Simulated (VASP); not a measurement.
Here is a VASP 6.6.1 calculation.

File INCAR:

```
  ALGO = Normal
  EDIFF = 1E-6
  ENCUT = 500
  GGA = PS
  GGA_COMPAT = F
  ISIF = 2
  ISMEAR = -1
  LASPH = T
  LCHARG = F
  LREAL = F
  LWAVE = F
  NBANDS = 36
  NELM = 120
  PREC = Accurate
  SIGMA = 0.02
```

Contents of KPOINTS:

```
k-points
0
Gamma
  5 5 2
```

Contents of POSCAR:

```
HgTe
1.0
    4.6629260000      0.0000000000      0.0000000000
   -2.3314630000      4.0382120000      0.0000000000
    0.0000000000      0.0000000000     10.4080030000
Hg Te
3 3
Direct
    0.6883190000      0.6883190000      0.0000000000
    0.3116810000      0.0000000000      0.6666666667
    0.0000000000      0.3116810000      0.3333333333
    0.5137170000      0.5137170000      0.5000000000
    0.4862830000      0.0000000000      0.1666666667
    0.0000000000      0.4862830000      0.8333333333
```

Potentials or basis: VASP PAW PBE potentials, release 64 (Hg, Te).

The run is started by

```sh
$ cat potpaw_PBE.64/Hg/POTCAR potpaw_PBE.64/Te/POTCAR > POTCAR
$ mpirun -np 1 vasp_std > vasp.out
```

Question: Estimate the band gap on the k mesh.

Answer: 0.63 eV (least direct gap 0.81 eV).

Question: Estimate the largest force.

Answer: 0.037 eV/Å.

Question: What does it give for the pressure?

Answer: -1.5 GPa.

Stress tensor (GPa, compression positive):
```
-1.41  0.00  0.00
 0.00 -1.41  0.00
 0.00  0.00 -1.66
```

Caveat: the PAW data sets were made with another functional, which shifts forces and pressure a little; spin-orbit coupling is left out, which moves the levels of the heavy elements. A k mesh can miss the band edges.

The PBEsol single point behind this (6 atoms in its input) took 64 s on one MPI rank of Intel Xeon (Emerald Rapids). The host was shared, so the time is rough.
